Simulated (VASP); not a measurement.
# BeTe4 (C2) in VASP: single point with PBE

Aim: the single point of BeTe4 with PBE.

Everything below comes from runs of VASP 6.6.1. Logs are shortened: lines on timing, memory, paths and dates and some standing lists are left out, and cuts for length are marked.

### 1 The cell of the first run

Symmetry: C2, No. 5, monoclinic system. The conventional cell has a = 6.575 Å, b = 5.254 Å, c = 8.833 Å, α = 90.00°, β = 103.70°, γ = 90.00°. Within 3.3 Å of Be (site symmetry 2) lie 4 Te at 2.49 to 2.50 Å. Within 3.3 Å of Te (site symmetry 1) lie 2 Be at 2.49 to 2.50 Å and 1 Te at 2.95 Å. Within 3.9 Å of Te (site symmetry 1) lie 6 Te at 2.73 to 3.83 Å and 1 Be at 3.64 Å.

### 2 Single point, PBE

INCAR

```
ALGO = Normal
EDIFF = 1E-6
ENCUT = 600
GGA = PE
GGA_COMPAT = F
ISIF = 2
ISMEAR = 0
LASPH = T
LCHARG = F
LREAL = F
LWAVE = F
NBANDS = 21
NELM = 120
PREC = Accurate
SIGMA = 0.2
```

KPOINTS

```
k-points
0
Gamma
  4 4 2
```

POSCAR

```
BeTe4
1.0
    3.2659430095     -2.6268901036     -0.3741230942
    3.2659430095      2.6268901036     -0.3741230942
   -1.1021287661      0.0000000000      8.7643477398
Be Te
1 4
Direct
   -0.0208676784      0.0208676784      0.0000000000
    0.0141709009      0.4536478717      0.8492588717
    0.5463521283     -0.0141709009      0.1507411283
    0.5784771717      0.8021325226      0.6039238828
    0.1978674774      0.4215228283      0.3960761172
```

Potentials or basis: VASP PAW PBE potentials, release 64 (Be, Te).

The run is started by

```console
$ cat potpaw_PBE.64/Be/POTCAR potpaw_PBE.64/Te/POTCAR > POTCAR
$ mpirun -np 1 vasp_std > vasp.out
```

OUTCAR:

```text
EDIFF = 1E-6
   ENCUT = 600
   GGA = PE
   ISIF = 2
   ISMEAR = 0
   LASPH = T
   LREAL = F
   NELM = 120
   PREC = Accurate

 ion  position               nearest neighbor table
   1  0.979  0.021  0.000-   2 2.49   3 2.49   3 2.50   2 2.50
   2  0.014  0.454  0.849-   1 2.49   1 2.50   4 2.95
   3  0.546  0.986  0.151-   1 2.49   1 2.50   5 2.95
   4  0.578  0.802  0.604-   5 2.73   2 2.95   5 3.40   5 3.40
   5  0.198  0.422  0.396-   4 2.73   3 2.95   4 3.40   4 3.40

  LATTYP: Found a base centered monoclinic cell.
 ALAT       =     6.5746032066
 B/A-ratio  =     0.7991022488
 C/A-ratio  =     1.3435598704
 COS(beta)  =    -0.2368773261

  Lattice vectors:

 A1 = (   3.2659430095,  -2.6268901036,  -0.3741230942)
 A2 = (   3.2659430095,   2.6268901036,  -0.3741230942)
 A3 = (  -1.1021287661,   0.0000000000,   8.7643477398)

Analysis of symmetry for initial positions (statically):
=====================================================================
 Subroutine PRICEL returns:
 Original cell was already a primitive cell.

 Routine SETGRP: Setting up the symmetry group for a
 base centered monoclinic supercell.

 Subroutine GETGRP returns: Found  2 space group operations
 (whereof  2 operations were pure point group operations)
 out of a pool of  4 trial point group operations.

The static configuration has the point symmetry C_2 .

Analysis of symmetry for dynamics (positions and initial velocities):
=====================================================================
 Subroutine PRICEL returns:
 Original cell was already a primitive cell.

 Routine SETGRP: Setting up the symmetry group for a
 base centered monoclinic supercell.

 Subroutine GETGRP returns: Found  2 space group operations
 (whereof  2 operations were pure point group operations)
 out of a pool of  4 trial point group operations.

The dynamic configuration has the point symmetry C_2 .

 Subroutine INISYM returns: Found  2 space group operations
 (whereof  2 operations are pure point group operations),
 and found     1 'primitive' translations

----------------------------------------------------------------------------------------

                                     Primitive cell
[... 82 lines left out ...]
   LSORBIT =      F    spin-orbit coupling
   LASPH  =      T    aspherical Exc in radial PAW
   ENCUT  =  600.0 eV  44.10 Ry    6.64 a.u.   8.40  8.40 17.64*2*pi/ulx,y,z
   NELM   =    120;   NELMIN=  2; NELMDL= -5     # of ELM steps
   EDIFF  = 0.1E-05   stopping-criterion for ELM
   LREAL  =      F    real-space projection
   EDIFFG = 0.1E-04   stopping-criterion for IOM
   NSW    =      0    number of steps for IOM
   IBRION =     -1    ionic relax: 0-MD 1-quasi-New 2-CG
   NFREE  =      0    steps in history (QN), initial steepest desc. (CG)
   ISIF   =      2    stress and relaxation
   ISYM   =      2    0-nonsym 1-usesym 2-fastsym
   POTIM  = 0.5000    time-step for ionic-motion
   TEBEG  =    0.0;   TEEND  =   0.0 temperature during run
   PSTRESS=    0.0 pullay stress
   NELECT =      26.0000    total number of electrons
   NUPDOWN=      -1.0000    fix difference up-down
   EMIN   =  10.00;   EMAX   =-10.00  energy-range for DOS
   EFERMI =   0.00;   METHOD = LEGACY
   ISMEAR =     0;   SIGMA  =   0.20  broadening in eV -4-tet -1-fermi 0-gaus
   EFERMI_NEDOS =   21; number of points for ismear=-14 and -15
   IALGO  =     38    algorithm
   IMIX   =      4    mixing-type and parameters
     AMIX     =   0.40;   BMIX     =  1.00
     AMIX_MAG =   1.60;   BMIX_MAG =  1.00
  volume/ion in A,a.u.               =      29.64       200.04
  Fermi-wavevector in a.u.,A,eV,Ry     =   0.916431  1.731803 11.426796  0.839846
  Thomas-Fermi vector in A             =   2.041286
   LORBIT       =      0    0 simple, 1 ext, 2 COOP (PROOUT), +10 PAW based schemes
   GGA     = PE    functional components
   LHFCALC =     F    Hartree Fock is set to
   AEXX    =    0.0000 exact exchange contribution
   IVDW    =     0    specifies the selected vdW correction
   LEPSILON=     F    determine dielectric tensor
   LRPA    =     F    only Hartree local field effects (RPA)
 non-spin polarized calculation
 Gauss-broadening in eV      SIGMA  =   0.20
  energy-cutoff  :      600.00
  volume of cell :      148.22
 maximum number of plane-waves:      4962
 NGX is ok and might be reduce to    36

 number of electron      26.0000000 magnetization

 Free energy of the ion-electron system (eV)
  ---------------------------------------------------
  ext. energy  EPLUGINS =         0.00000000
  ---------------------------------------------------
  free energy    TOTEN  =       -16.06333698 eV

  energy without entropy =      -16.04988801  energy(sigma->0) =      -16.05661249

 E-fermi :   5.7536     XC(G=0):  -9.0719

 val. band max:        5.6613360494   @ k =  -0.2500   0.2500   0.5000
 cond. band min:       5.8639095792   @ k =   0.5000   0.5000   0.5000
 fundamental gap:      0.2025735298
 Fermi energy:         5.7536328815

 k-point     1 :       0.0000    0.0000    0.0000
  band No.  band energies     occupation
      1      -7.8073      2.00000
      2      -5.9698      2.00000
      3      -5.9368      2.00000
      4      -3.3417      2.00000
      5       1.3058      2.00000
      6       2.2514      2.00000
[... 325 lines left out ...]
     20      12.1493      0.00000
     21      13.0048      0.00000

------------------------ aborting loop because EDIFF is reached ----------------------------------------

  FORCE on cell =-STRESS in cart. coord.  units (eV):
  Direction    XX          YY          ZZ          XY          YZ          ZX
  --------------------------------------------------------------------------------------
  -------------------------------------------------------------------------------------
  Total        0.3457491     -0.0351164      0.3375981      0.0000000      0.0000000     -0.1888384
  in kB        3.7374306     -0.3795968      3.6493209      0.0000000      0.0000000     -2.0412787
  external PRESSURE =       2.3357182 kB  Pullay stress =       0.0000000 kB

 VOLUME and BASIS-vectors are now :
 -----------------------------------------------------------------------------
  energy-cutoff  :      600.00
  volume of cell :      148.22
      direct lattice vectors                 reciprocal lattice vectors
     3.265943009 -2.626890104 -0.374123094     0.155332735 -0.190339139  0.019533305
     3.265943009  2.626890104 -0.374123094     0.155332735  0.190339139  0.019533305
    -1.102128766  0.000000000  8.764347740     0.013261355  0.000000000  0.115766256

 POSITION                                       TOTAL-FORCE (eV/Angst)
 -----------------------------------------------------------------------------------
      3.26594     -2.51726     -0.37412        -0.000000     -0.022817     -0.000000
      0.59188      1.15446      7.26818         0.031923     -0.000020      0.031991
      4.83788      1.15446      0.74792        -0.031923     -0.000020     -0.031991
      3.84339      0.58752      4.77648         0.007608      0.011428     -0.018753
      1.58637      0.58752      3.23962        -0.007608      0.011428      0.018753
 -----------------------------------------------------------------------------------
    total drift:                                0.000000     -0.000027      0.000000

  FREE ENERGIE OF THE ION-ELECTRON SYSTEM (eV)
  ---------------------------------------------------
  free  energy   TOTEN  =       -16.0633369825 eV

  energy  without entropy=      -16.0498880074  energy(sigma->0) =      -16.05661249
```

stdout:

```text
POSCAR found type information on POSCAR BeTe
 POSCAR found :  2 types and       5 ions
 scaLAPACK will be used
 LDA part: xc-table for (Slater+PW92), standard interpolation
 POSCAR, INCAR and KPOINTS ok, starting setup
 FFT: planning ... GRIDC
 FFT: planning ... GRID_SOFT
 FFT: planning ... GRID
 WAVECAR not read
 entering main loop
```

Run time: 51 s. Hardware: 1 thread of Intel Xeon 8481C, shared host; peak memory 0.29 GiB.

Results:

```
Free energy            : -16.0633 eV
Pressure               : 0.2 GPa
Largest force          : 0.045 eV/Å
Band gap on the k mesh : 0.20 eV (least direct gap 0.86 eV)
```

Forces on the atoms (eV/Å):
```
Be   0.000 -0.023  0.000
Te   0.032  0.000  0.032
Te  -0.032  0.000 -0.032
Te   0.008  0.011 -0.019
Te  -0.008  0.011  0.019
```

Caveat: spin-orbit coupling is left out, which moves the levels of the heavy elements.
